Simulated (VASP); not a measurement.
Wanted: the native input for a VASP 6.6.1 run.

```yaml
Task: single point
Functional: PBE
Dispersion: D3(BJ)
Potentials_or_basis: VASP PAW PBE potentials, release 64 (S, W_sv)
Cutoff: 520 eV
k_mesh: 9 × 9 × 1
Occupations: gaussian, width 0.05 eV
Spin: collinear spin
Starting_moments: "[0.0, 0.0, 2.0, 0.0] μB"
Dipole_correction: yes
Further_INCAR_settings: ALGO = Normal; EDIFF = 1e-06; NBANDS = 28
```

The structure of WS3 lies in POSCAR:

```
WS3
1.0
    3.1595456682      0.0000000000      0.0000000000
   -1.5797728341      2.7362468131      0.0000000000
    0.0000000000      0.0000000000     18.6521287165
S W
3 1
Direct
    0.3333333333      0.6666666667      0.2144527341
    0.3333333333      0.6666666667      0.3834483895
    0.5000000000      1.3333333333      0.5497729093
    0.6666666667      0.3333333333      0.2989505578
```

One way to write it, as run:

INCAR

```
SYSTEM = WS3
PREC = Accurate
ENCUT = 520
EDIFF = 1E-6
ISMEAR = 0
SIGMA = 0.05
LREAL = .FALSE.
LASPH = .TRUE.
NELM = 150
ALGO = Normal
ISIF = 2
LWAVE = .FALSE.
LCHARG = .FALSE.
ISPIN = 2
MAGMOM = 0 0 2 0
LORBIT = 11
LMAXMIX = 4
LDIPOL = .TRUE.
IDIPOL = 3
DIPOL = 0.5 0.5 0.362
GGA = PE
IVDW = 12
NBANDS = 28
KPAR = 2
```

KPOINTS

```
Automatic mesh
0
G
  9 9 1
  0 0 0
```

Potentials or basis: VASP PAW PBE potentials, release 64 (S, W_sv).

Launch:

```sh
$ cat potpaw_PBE.64/S/POTCAR potpaw_PBE.64/W_sv/POTCAR > POTCAR
$ mpirun -np 2 vasp_std > vasp.out
```

Results of the run:

```
Largest force                                         : 0.080 eV/Å
Net moment                                            : 0.74 μB per cell
Site moments                                          : S +0.00, +0.01, +0.43; W +0.03 μB
Valence electrons inside the program's atomic spheres : S 3.72, 3.71, 3.44; W 12.03
Dispersion energy per atom                            : -0.307 eV
```

Caveat: a moment this small can come from the mesh or the smearing.

It took 2.5 min on 2 MPI ranks on Intel(R) Xeon(R) 6975P-C (Granite Rapids), on a shared host, peak memory 0.49 GiB a rank.
